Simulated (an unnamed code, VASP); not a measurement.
## Al2O3: VASP beside the unnamed code

```
Al O
1.0
     1.50361    0.86811    5.78282
    -1.50361    0.86811    5.78282
     0.00000   -1.73622    5.78282
Al O
2 3
Direct
  0.81503 0.81503 0.81503
  0.30677 0.30677 0.30677
  0.97183 0.97183 0.97183
  0.41788 0.41788 0.41788
  0.19348 0.19348 0.19348
```

Alike in both runs: task single point; functional PBE; k mesh 9 × 9 × 9; occupations gaussian, width 0.05 eV; no spin polarisation.

|  | VASP | unnamed code |
| --- | --- | --- |
| version | VASP 6.6.1 | unnamed code |
| potentials or method | VASP PAW PBE potentials, release 64 (Al, O), cutoff 600 eV | scalar-relativistic, plane waves, PAW |
| valence electrons in the cell | 24 | 24 |

The unnamed code gave:

| Item | Value |
| --- | --- |
| gap on the k mesh at the Fermi level (eV) | 4.23 |
| least direct gap on the mesh (eV) | 4.23 |
| pressure (GPa) | 7.0 |
| traceless stress, the component that is largest in VASP (GPa) | -4.84 |
| rms of the force components (eV/Å) | 0.944 |

Question: Which values does VASP return?

Answer: gap on the k mesh at the Fermi level (eV): 4.22; least direct gap on the mesh (eV): 4.22; pressure (GPa): 6.7; traceless stress, the component that is largest in VASP (GPa): -4.87; rms of the force components (eV/Å): 0.944.

Atom by atom the forces differ by 0.002 eV/Å (rms over components).

Time and hardware:

- unnamed code: 11 s of wall time on 1 thread of an Intel Xeon Platinum 8259CL (Skylake/Cascade Lake), started by `dft run input.yaml --threads 1 --pin off --max-ram 2048MiB --backend cpu --events-out ev --progress --plain --runs-dir out`.

Each time is that of a single run on a shared host, so it is rough. A run may also have computed things that aren't shown. The unnamed code was a development build. These times show the scale of the cost.
